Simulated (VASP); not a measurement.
Crystal: Ge.

```
Ge
1.0
    -3.18255    3.18255    2.20373
     3.18255   -3.18255    2.20373
     3.18255    3.18255   -2.20373
Ge
6
Direct
  0.00000 0.00000 0.00000
  0.75000 0.25000 0.50000
  0.37500 0.62500 0.75000
  0.37500 0.12500 0.75000
  0.37500 0.62500 0.25000
  0.87500 0.62500 0.25000
```

The cell was generated, and may not be a known phase.

* Program: VASP 6.6.1
* Task: relaxation of cell and atoms
* Functional: PBE
* Potentials or basis: VASP PAW PBE potentials, release 64 (Ge_d)
* Cutoff: 600 eV
* k mesh: 6 × 6 × 6
* Occupations: gaussian, width 0.1 eV
* Spin: no spin polarisation

At the start: pressure 48.2 GPa; volume 14.88 Å³/atom.

Problem. Where does the relaxation end?

Solution. Over 8 steps the energy falls by 676.1 meV/atom and the volume is 21.19 Å³/atom (+42.4 %); space group I4_1/amd (No. 141, to 0.1 Å) before and after.

The path:
| step | energy change (eV) | largest force (eV/Å) | pressure (GPa) | volume (Å³) |
| --- | --- | --- | --- | --- |
| 1 | 0.0000 | 0.0000 | 48.21 | 89.28 |
| 2 | -2.8493 | 0.0000 | -8.55 | 160.53 |
| 3 | -3.9926 | 0.0000 | 0.26 | 125.75 |
| 4 | -3.9933 | 0.0000 | -0.06 | 126.57 |
| 5 | -4.0041 | 0.0000 | 0.00 | 126.68 |
| 6 | -4.0374 | 0.0000 | 0.05 | 126.97 |
| 7 | -4.0417 | 0.0000 | 0.33 | 127.24 |
| 8 | -4.0563 | 0.0000 | 0.06 | 127.15 |

Final structure:
```
Ge
1.0
    -3.66377    3.66377    2.36808
     3.66377   -3.66377    2.36808
     3.66377    3.66377   -2.36808
Ge
6
Cartesian
  0.0000 0.0000 0.0000
  0.0000 3.6638 1.1840
  3.6638 1.8319 0.5920
  1.8319 3.6638 -0.5920
  1.8319 0.0000 1.7761
  0.0000 1.8319 2.9601
```

Caveat: the volume moved by over 15 % at a fixed basis, so the end points are rough.

Cost: the PBE cell relaxation behind this (6 atoms in its input) took 25 min on one MPI rank of virtual AMD Turin. The command was `mpirun -np 1 vasp_std > vasp.out`. The host was shared, so the time is rough.
